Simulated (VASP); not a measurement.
**B: single point with revPBE+D3(BJ)**

B:

```
B
1.0
     1.70588    0.00000    0.00000
    -0.85294    1.47734    0.00000
     0.00000    0.00000    6.73020
B
2
Direct
  0.66667 0.33333 0.75000
  0.33333 0.66667 0.25000
```

This isn't the form of B at room conditions, which is rhombohedral.

| Quantity | Value |
| --- | --- |
| Program | VASP 6.6.1 |
| Task | single point |
| Functional | revPBE |
| Dispersion | D3(BJ) |
| Potentials or basis | VASP PAW PBE potentials, release 64 (B) |
| Cutoff | 500 eV |
| k mesh | 40 × 40 × 9 |
| Occupations | gaussian, width 0.1 eV |
| Spin | no spin polarisation |

The pressure is -1.6 GPa, the band gap on the k mesh is zero (bands 3 and 4 overlap by 10.92 eV) and the dispersion energy per atom is -0.346 eV.

Stress tensor (GPa, compression positive):
```
-0.94  0.00  0.00
 0.00 -0.94  0.00
 0.00  0.00 -2.95
```

Levels at points of the mesh, in eV from the Fermi level:
```
           k point  band 1  band 2  band 3  band 4  band 5  band 6  band 7  band 8
(0.00, 0.00, 0.00)  -17.48  -16.92   -9.09   -6.31    2.93   11.24   16.64   24.89
(0.50, 0.00, 0.00)   -8.92   -8.84    1.00    1.36    5.16    5.95   11.90   13.95
```

Run time: 57 s on 1 thread of AMD EPYC 7R43 64-Core Processor (Zen 3), on a shared host, peak memory 0.18 GiB.

Caveat: the PAW data sets were made with another functional, which shifts forces and pressure a little.
